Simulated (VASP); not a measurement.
# Ni (Fm-3m) in VASP: single point with PBE+D4

Aim: the single point of Ni with PBE+D4.

Everything below comes from runs of VASP 6.6.1. Logs are shortened: lines on timing, memory, paths and dates and some standing lists are left out, and cuts for length are marked.

## (1) The cell of the first run

It takes space group Fm-3m (No. 225, cubic). The conventional cell has a = 3.483 Å, b = 3.483 Å, c = 3.483 Å, α = 90.00°, β = 90.00°, γ = 90.00°. Within 3.3 Å of Ni (site symmetry m-3m) lie 12 Ni at 2.46 Å.

## (2) Single point, PBE+D4, collinear spin, ferromagnetic start

Input file INCAR:

```
SYSTEM = Ni
  PREC = Accurate
  ENCUT = 600
  EDIFF = 1E-6
  ISMEAR = 0
  SIGMA = 0.1
  LREAL = .FALSE.
  LASPH = .TRUE.
  NELM = 200
  ALGO = Normal
  ISIF = 2
  LWAVE = .FALSE.
  LCHARG = .TRUE.
  ISPIN = 2
  MAGMOM = 0.81
  LORBIT = 11
  LMAXMIX = 4
  GGA = PE
  IVDW = 13
  LELF = .TRUE.
  LVHAR = .TRUE.
  NBANDS = 15
  GGA_COMPAT = .FALSE.
```

Input file KPOINTS:

```
Automatic mesh
0
G
  20 20 20
  0 0 0
```

Input file POSCAR:

```
Ni
1.0
    0.0000000000      1.7416323996      1.7416323996
    1.7416323996      0.0000000000      1.7416323996
    1.7416323996      1.7416323996      0.0000000000
Ni
1
Direct
    0.0000000000      0.0000000000      0.0000000000
```

Potentials or basis: VASP PAW PBE potentials, release 64 (Ni).

Run with:

```
cat potpaw_PBE.64/Ni/POTCAR > POTCAR
mpirun -np 1 vasp_std > vasp.out
```

OUTCAR:

```text
SYSTEM = Ni
   PREC = Accurate
   ENCUT = 600
   EDIFF = 1E-6
   ISMEAR = 0
   LREAL = .FALSE.
   LASPH = .TRUE.
   NELM = 200
   ISIF = 2
   ISPIN = 2
   LORBIT = 11
   GGA = PE
   IVDW = 13

 ion  position               nearest neighbor table
   1  0.000  0.000  0.000-

  LATTYP: Found a face centered cubic cell.
 ALAT       =     3.4832647992

  Lattice vectors:

 A1 = (   0.0000000000,   1.7416323996,   1.7416323996)
 A2 = (   1.7416323996,   0.0000000000,   1.7416323996)
 A3 = (   1.7416323996,   1.7416323996,   0.0000000000)

Analysis of symmetry for initial positions (statically):
=====================================================================
 Subroutine PRICEL returns:
 Original cell was already a primitive cell.

 Routine SETGRP: Setting up the symmetry group for a
 face centered cubic supercell.

 Subroutine GETGRP returns: Found 48 space group operations
 (whereof 48 operations were pure point group operations)
 out of a pool of 48 trial point group operations.

The static configuration has the point symmetry O_h .

Analysis of symmetry for dynamics (positions and initial velocities):
=====================================================================
 Subroutine PRICEL returns:
 Original cell was already a primitive cell.

 Routine SETGRP: Setting up the symmetry group for a
 face centered cubic supercell.

 Subroutine GETGRP returns: Found 48 space group operations
 (whereof 48 operations were pure point group operations)
 out of a pool of 48 trial point group operations.

The dynamic configuration has the point symmetry O_h .

Analysis of structural, dynamic, and magnetic symmetry:
=====================================================================
 Subroutine PRICEL returns:
 Original cell was already a primitive cell.

 Routine SETGRP: Setting up the symmetry group for a
 face centered cubic supercell.

 Subroutine GETGRP returns: Found 48 space group operations
 (whereof 48 operations were pure point group operations)
 out of a pool of 48 trial point group operations.

The overall configuration has the point symmetry O_h .

 Subroutine INISYM returns: Found 48 space group operations
 (whereof 48 operations are pure point group operations),
 and found     1 'primitive' translations

----------------------------------------------------------------------------------------

                                     Primitive cell

  volume of cell :      10.5657

  direct lattice vectors                    reciprocal lattice vectors
     0.000000000  1.741632400  1.741632400    -0.287086988  0.287086988  0.287086988
     1.741632400  0.000000000  1.741632400     0.287086988 -0.287086988  0.287086988
     1.741632400  1.741632400  0.000000000     0.287086988  0.287086988 -0.287086988

  length of vectors
     2.463040160  2.463040160  2.463040160     0.497249250  0.497249250  0.497249250

  position of ions in fractional coordinates (direct lattice)
     0.000000000  0.000000000  0.000000000

  ion indices of the primitive-cell ions
   primitive index   ion index
                 1           1

----------------------------------------------------------------------------------------

 KPOINTS: Automatic mesh

Automatic generation of k-mesh.
 Grid dimensions read from file:
 generate k-points for:   20   20   20

 Generating k-lattice:

  Cartesian coordinates                     Fractional coordinates (reciprocal lattice)
    -0.014354349  0.014354349  0.014354349     0.050000000  0.000000000  0.000000000
     0.014354349 -0.014354349  0.014354349     0.000000000  0.050000000  0.000000000
     0.014354349  0.014354349 -0.014354349     0.000000000  0.000000000  0.050000000

  Length of vectors
     0.024862462  0.024862462  0.024862462

  Shift w.r.t. Gamma in fractional coordinates (k-lattice)
     0.000000000  0.000000000  0.000000000

 Subroutine IBZKPT returns following result:
 ===========================================

 Found    256 irreducible k-points:

 Following reciprocal coordinates:
            Coordinates               Weight
  0.000000  0.000000  0.000000      1.000000
  0.050000  0.000000  0.000000      8.000000
  0.100000  0.000000  0.000000      8.000000
  0.150000  0.000000  0.000000      8.000000
  0.200000  0.000000  0.000000      8.000000
  0.250000  0.000000  0.000000      8.000000
[... 16 lines left out ...]
 -0.400000  0.050000  0.000000     24.000000
 -0.350000  0.050000  0.000000     24.000000
 [... further k-points ...]
   k-points           NKPTS =    256   k-points in BZ     NKDIM =    256   number of bands    NBANDS=     15
   number of dos      NEDOS =    301   number of ions     NIONS =      1
   total plane-waves  NPLWV =   8000
   dimension x,y,z NGX =    20 NGY =   20 NGZ =   20
   dimension x,y,z NGXF=    40 NGYF=   40 NGZF=   40
   ions per type =               1
   NGX,Y,Z   is equivalent  to a cutoff of  13.50, 13.50, 13.50 a.u.
   NGXF,Y,Z  is equivalent  to a cutoff of  27.00, 27.00, 27.00 a.u.
 SYSTEM =  Ni
   PREC   = accura    normal or accurate (medium, high low for compatibility)
   ISTART =      0    job   : 0-new  1-cont  2-samecut
   ICHARG =      2    charge: 1-file 2-atom 10-const
   ISPIN  =      2    spin polarized calculation?
   LNONCOLLINEAR =      F non collinear calculations
   LSORBIT =      F    spin-orbit coupling
   LASPH  =      T    aspherical Exc in radial PAW
   ENCUT  =  600.0 eV  44.10 Ry    6.64 a.u.   4.92  4.92  4.92*2*pi/ulx,y,z
   NELM   =    200;   NELMIN=  2; NELMDL= -5     # of ELM steps
   EDIFF  = 0.1E-05   stopping-criterion for ELM
   LREAL  =      F    real-space projection
   EDIFFG = 0.1E-04   stopping-criterion for IOM
   NSW    =      0    number of steps for IOM
   IBRION =     -1    ionic relax: 0-MD 1-quasi-New 2-CG
   NFREE  =      0    steps in history (QN), initial steepest desc. (CG)
   ISIF   =      2    stress and relaxation
   ISYM   =      2    0-nonsym 1-usesym 2-fastsym
   POTIM  = 0.5000    time-step for ionic-motion
   TEBEG  =    0.0;   TEEND  =   0.0 temperature during run
   PSTRESS=    0.0 pullay stress
   NELECT =      10.0000    total number of electrons
   NUPDOWN=      -1.0000    fix difference up-down
   EMIN   =  10.00;   EMAX   =-10.00  energy-range for DOS
   EFERMI =   0.00;   METHOD = LEGACY
   ISMEAR =     0;   SIGMA  =   0.10  broadening in eV -4-tet -1-fermi 0-gaus
   EFERMI_NEDOS =   21; number of points for ismear=-14 and -15
   IALGO  =     38    algorithm
   IMIX   =      4    mixing-type and parameters
     AMIX     =   0.40;   BMIX     =  1.00
     AMIX_MAG =   1.60;   BMIX_MAG =  1.00
  volume/ion in A,a.u.               =      10.57        71.30
  Fermi-wavevector in a.u.,A,eV,Ry     =   1.607342  3.037436 35.151316  2.583549
  Thomas-Fermi vector in A             =   2.703386
   LORBIT       =     11    0 simple, 1 ext, 2 COOP (PROOUT), +10 PAW based schemes
   GGA     = PE    functional components
   LHFCALC =     F    Hartree Fock is set to
   AEXX    =    0.0000 exact exchange contribution
   IVDW    =    13    specifies the selected vdW correction
   LEPSILON=     F    determine dielectric tensor
   LRPA    =     F    only Hartree local field effects (RPA)
 spin polarized calculation
 Gauss-broadening in eV      SIGMA  =   0.10
  energy-cutoff  :      600.00
  volume of cell :       10.57
 maximum number of plane-waves:       364
   NGX =  9   NGY =  9   NGZ =  9

 number of electron      10.0000002 magnetization       0.6229978

 Free energy of the ion-electron system (eV)
  ---------------------------------------------------
  ext. energy  EPLUGINS =         0.00000000
  ---------------------------------------------------
  free energy    TOTEN  =        -5.46866254 eV

  energy without entropy =       -5.46019599  energy(sigma->0) =       -5.46442926

 E-fermi :   9.7976     XC(G=0): -13.4294

 val. band max:        9.7961842321   @ k =   0.4000   0.0000   0.0000
 cond. band min:       9.7987220006   @ k =  -0.2500   0.1000   0.0000
 fundamental gap:      0.0025377685
 Fermi energy:         9.7976265508

 spin component 1

 k-point     1 :       0.0000    0.0000    0.0000
  band No.  band energies     occupation
      1       0.5815      1.00000
      2       7.2869      1.00000
      3       7.2869      1.00000
      4       7.2869      1.00000
      5       8.5130      1.00000
      6       8.5130      1.00000
      7      33.7706      0.00000
      8      37.8614      0.00000
      9      37.8614      0.00000
     10      37.8614      0.00000
     11      40.8996      0.00000
     12      40.8996      0.00000
     13      40.8996      0.00000
     14      43.7912      0.00000
     15      50.4300      0.00000
[... 397 lines left out ...]
 k-point    24 :      -0.3500    0.0500    0.0000
  band No.  band energies     occupation
      1       4.4610      1.00000
      2       7.3740      1.00000
      3       7.4311      1.00000
      4       7.5500      1.00000
      5       8.8609      1.00000
      6       9.2240      1.00000
      7      19.1758      0.00000
      8      31.8070      0.00000
      9      34.2629      0.00000
     10      36.2646      0.00000
     11      38.1854      0.00000
     12      40.0616      0.00000
     13      44.4203      0.00000
     14      51.2164      0.00000
     15      52.6796      0.00000

 [... further k-points ...]

 spin component 2

 k-point     1 :       0.0000    0.0000    0.0000
  band No.  band energies     occupation
      1       0.5479      1.00000
      2       8.0366      1.00000
      3       8.0366      1.00000
      4       8.0366      1.00000
      5       9.0959      1.00000
      6       9.0959      1.00000
      7      33.6124      0.00000
      8      37.8392      0.00000
      9      37.8392      0.00000
     10      37.8392      0.00000
     11      41.0036      0.00000
     12      41.0036      0.00000
     13      41.0036      0.00000
     14      43.6707      0.00000
     15      50.6383      0.00000
[... 397 lines left out ...]
 k-point    24 :      -0.3500    0.0500    0.0000
  band No.  band energies     occupation
      1       4.6786      1.00000
      2       7.9024      1.00000
      3       8.0157      1.00000
      4       8.0587      1.00000
      5       9.5877      0.99851
      6       9.9148      0.04882
      7      19.4241      0.00000
      8      31.7683      0.00000
      9      34.2729      0.00000
     10      36.3687      0.00000
     11      38.2171      0.00000
     12      40.0831      0.00000
     13      44.4861      0.00000
     14      51.2933      0.00000
     15      52.9869      0.00000

 [... further k-points ...]

------------------------ aborting loop because EDIFF is reached ----------------------------------------

  DFT-D4 for vdW energy calculation

  Edisp (eV):   -0.46734

  FORCE on cell =-STRESS in cart. coord.  units (eV):
  Direction    XX          YY          ZZ          XY          YZ          ZX
  --------------------------------------------------------------------------------------
  -------------------------------------------------------------------------------------
  Total      -0.01857    -0.01857    -0.01857     0.00000     0.00000     0.00000
  in kB      -2.81519    -2.81519    -2.81519     0.00000     0.00000     0.00000
  external pressure =       -2.82 kB  Pullay stress =        0.00 kB

 VOLUME and BASIS-vectors are now :
 -----------------------------------------------------------------------------
  energy-cutoff  :      600.00
  volume of cell :       10.57
      direct lattice vectors                 reciprocal lattice vectors
     0.000000000  1.741632400  1.741632400    -0.287086988  0.287086988  0.287086988
     1.741632400  0.000000000  1.741632400     0.287086988 -0.287086988  0.287086988
     1.741632400  1.741632400  0.000000000     0.287086988  0.287086988 -0.287086988

 POSITION                                       TOTAL-FORCE (eV/Angst)
 -----------------------------------------------------------------------------------
      0.00000      0.00000      0.00000         0.000000     -0.000000     -0.000000
 -----------------------------------------------------------------------------------
    total drift:                                0.000000      0.000000      0.000000

  FREE ENERGIE OF THE ION-ELECTRON SYSTEM (eV)
  ---------------------------------------------------
  free  energy   TOTEN  =        -5.9360056969 eV

  energy  without entropy=       -5.9275391484  energy(sigma->0) =       -5.93177242

 total charge

# of ion       s       p       d       tot
------------------------------------------
    1        0.511   0.525   8.328   9.363

 magnetization (x)

# of ion       s       p       d       tot
------------------------------------------
    1       -0.007  -0.025   0.665   0.633
```

It took 90 s on 1 thread of Intel Xeon 8481C, shared host; peak memory 0.19 GiB.

What came out:

| Item | Value |
| --- | --- |
| Free energy | -5.9360 eV |
| Pressure | -0.3 GPa |
| Net moment | 0.62 μB per cell |
| Site moments | Ni +0.63 μB |
| Valence electrons inside the program's atomic spheres | Ni 9.36 |
| Dispersion energy per atom | -0.467 eV |
